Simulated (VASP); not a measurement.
# ZrN (Fm-3m) in VASP: elastic constants with PBEsol

Aim: the elastic constants of ZrN with PBEsol.

All numbers are computed with VASP 6.6.1; they aren't measurements. Logs are shortened: lines on timing, memory, paths and dates and some standing lists are left out, and cuts for length are marked.

### 1 The cell of the first run

The structure is cubic, space group Fm-3m (No. 225). The conventional cell has a = 4.542 Å, b = 4.542 Å, c = 4.542 Å, α = 90.00°, β = 90.00°, γ = 90.00°. Zr (site symmetry m-3m) has 6 N at 2.27 Å within 3.0 Å. N (site symmetry m-3m) has 6 Zr at 2.27 Å within 3.0 Å.

### 2 Elastic constants, PBEsol

Contents of INCAR:

```
SYSTEM = ZrN
PREC = Accurate ; ENCUT = 600
EDIFF = 1E-8 ; ISMEAR = -1
SIGMA = 0.1 ; LREAL = .FALSE.
LASPH = .TRUE. ; NELM = 120
ALGO = Normal ; ISIF = 3
LWAVE = .FALSE. ; LCHARG = .FALSE.
GGA = PS ; IBRION = 6
NFREE = 2 ; POTIM = 0.015
NSW = 1 ; GGA_COMPAT = .FALSE.
```

Contents of KPOINTS:

```
Automatic mesh
0
G
  18 18 18
  0 0 0
```

Contents of POSCAR:

```
ZrN
1.0
    0.0000000000      2.2708693604      2.2708693604
    2.2708693604      0.0000000000      2.2708693604
    2.2708693604      2.2708693604      0.0000000000
Zr N
1 1
Direct
    0.5000000000      0.5000000000      0.5000000000
    0.0000000000      0.0000000000      0.0000000000
```

Potentials or basis: VASP PAW PBE potentials, release 64 (Zr_sv, N).

Launch:

```
$ cat potpaw_PBE.64/Zr_sv/POTCAR potpaw_PBE.64/N/POTCAR > POTCAR
$ mpirun -np 1 vasp_std > vasp.out
```

OUTCAR:

```text
SYSTEM = ZrN
   PREC = Accurate
   ENCUT = 600
   EDIFF = 1E-8
   ISMEAR = -1
   LREAL = .FALSE.
   LASPH = .TRUE.
   NELM = 120
   ISIF = 3
   GGA = PS
   IBRION = 6
   NFREE = 2
   POTIM = 0.015
   NSW = 1

 ion  position               nearest neighbor table
   1  0.500  0.500  0.500-   2 2.27   2 2.27   2 2.27   2 2.27   2 2.27   2 2.27
   2  0.000  0.000  0.000-   1 2.27   1 2.27   1 2.27   1 2.27   1 2.27   1 2.27

  LATTYP: Found a face centered cubic cell.
 ALAT       =     4.5417387208

  Lattice vectors:

 A1 = (   0.0000000000,   2.2708693604,   2.2708693604)
 A2 = (   2.2708693604,   0.0000000000,   2.2708693604)
 A3 = (   2.2708693604,   2.2708693604,   0.0000000000)

Analysis of symmetry for initial positions (statically):
=====================================================================
 Subroutine PRICEL returns:
 Original cell was already a primitive cell.

 Routine SETGRP: Setting up the symmetry group for a
 face centered cubic supercell.

 Subroutine GETGRP returns: Found 48 space group operations
 (whereof 48 operations were pure point group operations)
 out of a pool of 48 trial point group operations.

The static configuration has the point symmetry O_h .

Analysis of symmetry for dynamics (positions and initial velocities):
=====================================================================
 Subroutine PRICEL returns:
 Original cell was already a primitive cell.

 Routine SETGRP: Setting up the symmetry group for a
 face centered cubic supercell.

 Subroutine GETGRP returns: Found 48 space group operations
 (whereof 48 operations were pure point group operations)
 out of a pool of 48 trial point group operations.

The dynamic configuration has the point symmetry O_h .

 Subroutine INISYM returns: Found 48 space group operations
 (whereof 48 operations are pure point group operations),
 and found     1 'primitive' translations

----------------------------------------------------------------------------------------

                                     Primitive cell

  volume of cell :      23.4211

  direct lattice vectors                    reciprocal lattice vectors
     0.000000000  2.270869360  2.270869360    -0.220179993  0.220179993  0.220179993
     2.270869360  0.000000000  2.270869360     0.220179993 -0.220179993  0.220179993
     2.270869360  2.270869360  0.000000000     0.220179993  0.220179993 -0.220179993

  length of vectors
     3.211494248  3.211494248  3.211494248     0.381362935  0.381362935  0.381362935

  position of ions in fractional coordinates (direct lattice)
     0.500000000  0.500000000  0.500000000
     0.000000000  0.000000000  0.000000000

  ion indices of the primitive-cell ions
   primitive index   ion index
                 1           1
                 2           2

----------------------------------------------------------------------------------------

 KPOINTS: Automatic mesh

Automatic generation of k-mesh.
 Grid dimensions read from file:
 generate k-points for:   18   18   18

 Generating k-lattice:

  Cartesian coordinates                     Fractional coordinates (reciprocal lattice)
    -0.012232222  0.012232222  0.012232222     0.055555556  0.000000000  0.000000000
     0.012232222 -0.012232222  0.012232222     0.000000000  0.055555556  0.000000000
     0.012232222  0.012232222 -0.012232222     0.000000000  0.000000000  0.055555556

  Length of vectors
     0.021186830  0.021186830  0.021186830
[... 110 lines left out ...]
  -------------------------------------------------------------------------------------
  Total        0.3288682      0.3288682      0.3288682      0.0000000      0.0000000      0.0000000
  in kB       22.4970716     22.4970716     22.4970716      0.0000000      0.0000000      0.0000000
  external PRESSURE =      22.4970716 kB  Pullay stress =       0.0000000 kB
[... 89 lines left out ...]
  FREE ENERGIE OF THE ION-ELECTRON SYSTEM (eV)
  ---------------------------------------------------
  free  energy   TOTEN  =       -21.5470004190 eV

  energy  without entropy=      -21.5257127381  energy(sigma->0) =      -21.53635658

[... ionic steps 4 to 14 ...]

--------------------------------------- Ionic step       15  -------------------------------------------

 number of electron      17.0000001 magnetization

------------------------ aborting loop because EDIFF is reached ----------------------------------------
[... 67 lines left out ...]
--------------------------------------- Ionic step       17  -------------------------------------------

 number of electron      17.0000000 magnetization

 Free energy of the ion-electron system (eV)
  ---------------------------------------------------
  ext. energy  EPLUGINS =         0.00000000
  ---------------------------------------------------
  free energy    TOTEN  =       -21.56111454 eV

  energy without entropy =      -21.53930865  energy(sigma->0) =      -21.55021159

 E-fermi :  12.1808     XC(G=0): -12.8287

 val. band max:       12.1603148075   @ k =   0.2222   0.1111   0.4444
 cond. band min:      12.2302256419   @ k =  -0.1111   0.1111   0.0000
 fundamental gap:      0.0699108343
 Fermi energy:        12.1807769084

 k-point     1 :       0.0000    0.0000    0.0000
  band No.  band energies     occupation
      1     -37.1837      2.00000
      2     -14.8028      2.00000
      3     -14.8024      2.00000
      4     -14.8024      2.00000
      5      -4.1371      2.00000
      6       9.5121      2.00000
      7       9.5121      2.00000
      8       9.5126      2.00000
      9      11.7569      1.97156
     10      11.7613      1.97030
     11      11.7613      1.97030
     12      13.8256      0.00000
[... 331 lines left out ...]
 k-point    24 :      -0.2222    0.0556    0.0000
  band No.  band energies     occupation
      1     -37.1042      2.00000
      2     -15.4609      2.00000
      3     -14.8959      2.00000
      4     -14.8351      2.00000
      5      -3.0391      2.00000
      6       6.5070      2.00000
      7       7.3915      2.00000
      8       7.8043      2.00000
      9      12.6407      0.01992
     10      12.9512      0.00090
     11      13.7877      0.00000
     12      16.1975      0.00000

 [... further k-points ...]

------------------------ aborting loop because EDIFF is reached ----------------------------------------

  FORCE on cell =-STRESS in cart. coord.  units (eV):
  Direction    XX          YY          ZZ          XY          YZ          ZX
  --------------------------------------------------------------------------------------
  -------------------------------------------------------------------------------------
  Total        0.3404321      0.3295823      0.3295823      0.0000000      0.0000000      0.0000000
  in kB       23.2881280     22.5459250     22.5459250      0.0000000      0.0000000      0.0000000
  external PRESSURE =      22.7933260 kB  Pullay stress =       0.0000000 kB
[... 17 lines left out ...]
  FREE ENERGIE OF THE ION-ELECTRON SYSTEM (eV)
  ---------------------------------------------------
  free  energy   TOTEN  =       -21.5611145364 eV

  energy  without entropy=      -21.5393086494  energy(sigma->0) =      -21.55021159

 INTERNAL STRAIN TENSORS FROM STRAINED CELLS
 ============================================

 INTERNAL STRAIN TENSOR FOR ION    1 for displacements in x,y,z  (eV/Angst):
          X           Y           Z          XY          YZ          ZX
  --------------------------------------------------------------------------------
  x     0.00000    -0.00000     0.00000    -0.00000    -0.00000     0.00000
  y     0.00000    -0.00000    -0.00000    -0.00000    -0.00000     0.00000
  z     0.00000    -0.00000     0.00000    -0.00000     0.00000     0.00000

 INTERNAL STRAIN TENSORS FROM DISPLACED ATOMS
 ============================================

 INTERNAL STRAIN TENSOR FOR ION    1 for displacements in x,y,z  (eV/Angst):
          X           Y           Z          XY          YZ          ZX
  --------------------------------------------------------------------------------
  x     0.00000     0.00000     0.00000     0.00000     0.00000     0.00000
  y     0.00000     0.00000     0.00000     0.00000     0.00000     0.00000
  z     0.00000     0.00000     0.00000     0.00000     0.00000     0.00000

 INTERNAL STRAIN TENSOR FOR ION    2 for displacements in x,y,z  (eV/Angst):
          X           Y           Z          XY          YZ          ZX
  --------------------------------------------------------------------------------
  x     0.00000     0.00000     0.00000     0.00000     0.00000     0.00000
  y     0.00000     0.00000     0.00000     0.00000     0.00000     0.00000
  z     0.00000     0.00000     0.00000     0.00000     0.00000     0.00000

 Eigenvectors and eigenvalues of the dynamical matrix
 ----------------------------------------------------

   1 f  =   15.253610 THz    95.841261 2PiTHz  508.805677 cm-1    63.083836 meV
             X         Y         Z           dx          dy          dz
      2.270869  2.270869  2.270869    -0.364805    0.000000    0.000000
      0.000000  0.000000  0.000000     0.931084    0.000000    0.000000
[... 21 lines left out ...]
   6 f/i=    0.000559 THz     0.003510 2PiTHz    0.018634 cm-1     0.002310 meV
             X         Y         Z           dx          dy          dz
      2.270869  2.270869  2.270869     0.000000   -0.123158   -0.922903
      0.000000  0.000000  0.000000     0.000000   -0.048254   -0.361599

--------------------------------------------------------------------------------------------------------

 ELASTIC MODULI CONTR FROM IONIC RELAXATION (kBar)
 Direction    XX          YY          ZZ          XY          YZ          ZX
 --------------------------------------------------------------------------------
 XX           0.0000      0.0000      0.0000      0.0000      0.0000      0.0000
 YY           0.0000      0.0000      0.0000      0.0000      0.0000      0.0000
 ZZ           0.0000      0.0000      0.0000      0.0000      0.0000      0.0000
 XY           0.0000      0.0000      0.0000      0.0000      0.0000      0.0000
 YZ           0.0000      0.0000      0.0000      0.0000      0.0000      0.0000
 ZX           0.0000      0.0000      0.0000      0.0000      0.0000      0.0000
 --------------------------------------------------------------------------------

 TOTAL ELASTIC MODULI (kBar)
 Direction    XX          YY          ZZ          XY          YZ          ZX
 --------------------------------------------------------------------------------
 XX        6008.8387   1143.7492   1143.7492     -0.0000     -0.0000     -0.0000
 YY        1143.7492   6008.8387   1143.7492     -0.0000      0.0000      0.0000
 ZZ        1143.7492   1143.7492   6008.8387      0.0000      0.0000      0.0000
 XY          -0.0000     -0.0000      0.0000   1248.5024      0.0000      0.0000
 YZ          -0.0000      0.0000      0.0000      0.0000   1248.5024      0.0000
 ZX          -0.0000      0.0000      0.0000      0.0000      0.0000   1248.5024
 --------------------------------------------------------------------------------
```

It took 62 min on 1 thread of Oxide Virtual Turin-like, shared host; peak memory 0.95 GiB.

What came out:

```yaml
Elastic_constants_C11_C12_C44: 603, 117, 125 GPa
Voigt_bulk_modulus: 279 GPa
Highest_phonon_frequency_at_Γ: 509 cm⁻¹
```

Phonon frequencies in cm⁻¹ (negative: imaginary):
| q point | frequencies |
| --- | --- |
| (0.000, 0.000, 0.000) | 0 0 0 509 509 509 |

Elastic tensor in Voigt notation (GPa, in the Cartesian axes of the cell as first typed):
```
603 117 117   0   0   0
117 603 117   0   0   0
117 117 603   0   0   0
  0   0   0 125   0   0
  0   0   0   0 125   0
  0   0   0   0   0 125
```

Clamped-ion elastic tensor (GPa):
```
603 117 117   0   0   0
117 603 117   0   0   0
117 117 603   0   0   0
  0   0   0 125   0   0
  0   0   0   0 125   0
  0   0   0   0   0 125
```

On the elastic constants: the cell is under a pressure of 2.2 GPa, the mean of the first three numbers on the first "in kB" line of OUTCAR. VASP's IBRION = 6 tables leave the pressure out of the nine constants of the upper-left block (C11, C12, …, C33). This is a convention, and it matters only for a stressed cell: the moduli and the test of stability need the slopes of stress against strain, which include it. So 2.2 GPa was added to those nine, and the others, such as C44, are unchanged. That makes C11 603 GPa in place of 601, and the Voigt bulk modulus 279 GPa in place of 277. The table in the OUTCAR excerpt is as VASP printed it.

Caveat: the cell is under stress, which shifts elastic constants; the PAW data sets were made with another functional, which shifts forces and pressure a little.
